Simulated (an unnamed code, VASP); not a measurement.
**One calculation of CdTeH2, two programs**

```
Cd Te H
1.0
     4.67955    0.00000    0.00000
    -2.33977    4.05261    0.00000
     0.00000    0.00000   18.52995
Cd Te H
1 1 2
Direct
  0.33333 0.66667 0.24447
  0.66667 0.33333 0.21587
  0.88594 0.11406 0.28602
  0.11406 0.88594 0.28602
```

Alike in both runs: task single point; functional PBE; dispersion D3(BJ); k mesh 6 × 6 × 1; occupations gaussian, width 0.05 eV; no spin polarisation.

|  | VASP | unnamed code |
| --- | --- | --- |
| version | VASP 6.6.1 | unnamed code |
| potentials or method | VASP PAW PBE potentials, release 64 (Cd, Te, H), cutoff 400 eV | scalar-relativistic, plane waves, PAW |
| valence electrons in the cell | 20 | 38 |

VASP gave:

| Item | Value |
| --- | --- |
| gap on the k mesh at the Fermi level (eV) | none |
| rms of the force components (eV/Å) | 0.441 |

**Question.** Which values does the unnamed code return?

**Answer.** gap on the k mesh at the Fermi level (eV): none; rms of the force components (eV/Å): 0.433.

Atom by atom the forces differ by 0.012 eV/Å (rms over components). A gap of «none» marks a metal or a gap that the smearing closes. VASP's potentials hold 20 valence electrons a cell and the unnamed code's 38, so a difference there can come from the potentials and not from the codes.

Neither program's run includes spin-orbit coupling.

Run times:

- unnamed code: 8.9 s of wall time on 1 thread of an Intel Xeon Platinum 8259CL (Skylake/Cascade Lake), started by `dft run input.yaml --threads 1 --pin off --max-ram 3072MiB --backend cpu --events-out ev --progress --plain --runs-dir out`.

Each time is that of a single run on a shared host, so it is rough. A time includes anything else that the run computed. The unnamed code was a development build.
